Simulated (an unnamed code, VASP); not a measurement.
**Os3N: VASP beside the unnamed code**

```xyz
8
Lattice="6.7877 0.0000 0.0000 -3.3938 5.8783 0.0000 0.0000 0.0000 2.6867" Properties=species:S:1:pos:R:3 pbc="T T T"
Os    3.3938    3.6477    0.6717
Os   -1.4621    4.7630    2.0150
Os    1.9317    1.1153    0.6717
Os    0.0000    2.2306    2.0150
Os    4.8559    1.1153    0.6717
Os    1.4621    4.7630    2.0150
N     0.0000    3.9189    0.6717
N     3.3938    1.9594    2.0150
```

Alike in both runs: functional PBE; k mesh 6 × 6 × 4; occupations gaussian, width 0.1 eV; no spin polarisation.

The unnamed code relaxed the structure, and its values are those at the end. VASP's run is a single point on that final structure, the one shown.

|  | VASP | unnamed code |
| --- | --- | --- |
| version | VASP 6.6.1 | unnamed code |
| potentials or method | VASP PAW PBE potentials, release 64 (Os, N) | scalar-relativistic, plane waves, PAW |
| plane-wave cutoff (eV) | 520 | 420 |
| valence electrons in the cell | 58 | 106 |

The unnamed code gave:

| Property | Result |
| --- | --- |
| gap on the k mesh at the Fermi level (eV) | none |
| pressure (GPa) | -0.1 |
| rms of the force components (eV/Å) | 0.004 |

Problem. What did VASP give for the same quantities?

Solution. gap on the k mesh at the Fermi level (eV): none; pressure (GPa): 0.6; rms of the force components (eV/Å): 0.063.

A gap of «none» marks a metal or a gap that the smearing closes. With one functional, cell and mesh, what is left measures potentials, basis and numerics. VASP's potentials hold 58 valence electrons a cell and the unnamed code's 106, so a difference there can come from the potentials and not from the codes.

The k mesh is coarse, so the values compare programs but aren't converged. Spin-orbit coupling is off throughout.

Cost of the runs:

- unnamed code: 136 s of wall time on 1 thread of an Arm Neoverse V2, started by `dft run input.yaml --threads 1 --pin off --max-ram 2560MiB --backend cpu --events-out ev --progress --plain --runs-dir out`.

Each run was timed once on a host shared with other jobs, which can slow it. The unnamed code's time covers its whole relaxation, of 20 steps. The unnamed code was a development build. These times show the scale of the cost.
